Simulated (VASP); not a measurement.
Wanted: the native input for a VASP 6.6.1 run.

* Task: single point
* Functional: PBEsol
* Potentials or basis: VASP PAW PBE potentials, release 64 (Sb_d_GW)
* Cutoff: 500 eV
* k mesh: 6 × 6 × 6
* Occupations: gaussian, width 0.1 eV
* Spin: no spin polarisation
* Dipole correction: no
* Further INCAR settings: ALGO = Normal; EDIFF = 1e-06; NBANDS = 22

The structure of Sb lies in POSCAR:

```
Sb
1.0
    2.1599998923      1.2470765193      3.7380156040
   -2.1599998923      1.2470765193      3.7380156040
    0.0000000000     -2.4941530385      3.7380156040
Sb
2
Direct
    0.2336181551      0.2336181551      0.2336181551
    0.7663818449      0.7663818449      0.7663818449
```

These files were run (other wordings do the same):

INCAR

```
SYSTEM = Sb
ALGO     = Normal         ! electronic algorithm
EDIFF    = 1E-6           ! SCF threshold, eV
ENCUT    = 500            ! plane-wave cutoff, eV
GGA      = PS             ! functional
GGA_COMPAT= .False.      
ISIF     = 2              ! what is computed and relaxed
ISMEAR   = 0              ! smearing method
LASPH    = .True.         ! aspherical terms in the spheres
LCHARG   = .False.        ! write CHGCAR
LREAL    = .False.        ! projectors in reciprocal space
LWAVE    = .False.        ! write WAVECAR
NBANDS   = 22             ! bands
NELM     = 120            ! most SCF steps
PREC     = Accurate       ! precision mode
SIGMA    = 0.1            ! smearing width, eV
```

KPOINTS

```
k-points
0
Gamma
  6 6 6
  0 0 0
```

Potentials or basis: VASP PAW PBE potentials, release 64 (Sb_d_GW).

Launch:

```console
$ cat potpaw_PBE.64/Sb_d_GW/POTCAR > POTCAR
$ mpirun -np 1 vasp_std > vasp.out
```

It gave:

```json
{
  "Pressure": "-0.1 GPa",
  "Largest force": "0.006 eV/Å",
  "Band gap on the k mesh": "zero (bands 15 and 16 overlap by 0.27 eV)"
}
```

Caveat: the PAW data sets were made with another functional, which shifts forces and pressure a little; spin-orbit coupling is left out, which moves the levels of the heavy elements.

It took 63 s on 1 thread of Intel(R) Xeon(R) Platinum 8375C CPU @ 2.90GHz (Ice Lake), with other jobs on the host, peak memory 0.22 GiB.
